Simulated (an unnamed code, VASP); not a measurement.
# BAs in VASP and in the unnamed code

```
B As
1.0
     1.49794    0.86484    7.03567
    -1.49794    0.86484    7.03567
     0.00000   -1.72967    7.03567
B As
2 2
Cartesian
  0.0000 0.0000 3.5485
  0.0000 0.0000 17.5585
  0.0000 0.0000 8.6221
  0.0000 0.0000 12.4849
```

Alike in both runs: functional PBE; k mesh 6 × 6 × 6; occupations gaussian, width 0.1 eV; no spin polarisation.

The unnamed code relaxed the structure, and its values are those at the end. VASP's run is a single point on that final structure, the one shown.

|  | VASP | unnamed code |
| --- | --- | --- |
| version | VASP 6.6.1 | unnamed code |
| potentials or method | VASP PAW PBE potentials, release 64 (B, As) | scalar-relativistic, plane waves, PAW |
| plane-wave cutoff (eV) | 520 | 420 |
| valence electrons in the cell | 16 | 36 |

|  | VASP | unnamed code | unnamed code less VASP |
| --- | --- | --- | --- |
| gap on the k mesh at the Fermi level (eV) | none | none | - |
| pressure (GPa) | 0.3 | 0.2 | -0.09 |
| rms of the force components (eV/Å) | 0.013 | 0.015 | +0.0022 |

A gap of «none» marks a metal or a gap that the smearing closes. VASP's potentials hold 16 valence electrons a cell and the unnamed code's 36, so a difference there can come from the potentials and not from the codes.

The k mesh is coarse, so the values compare programs but aren't converged.

How long it took:

- unnamed code: 32 s of wall time on 1 thread of an Arm Neoverse V2, started by `dft run input.yaml --threads 1 --pin off --max-ram 2560MiB --backend cpu --events-out ev --progress --plain --runs-dir out`.

Each time is that of a single run on a host shared with other jobs, which can slow it. The unnamed code's time covers its whole relaxation, of 12 steps. The unnamed code was a development build.
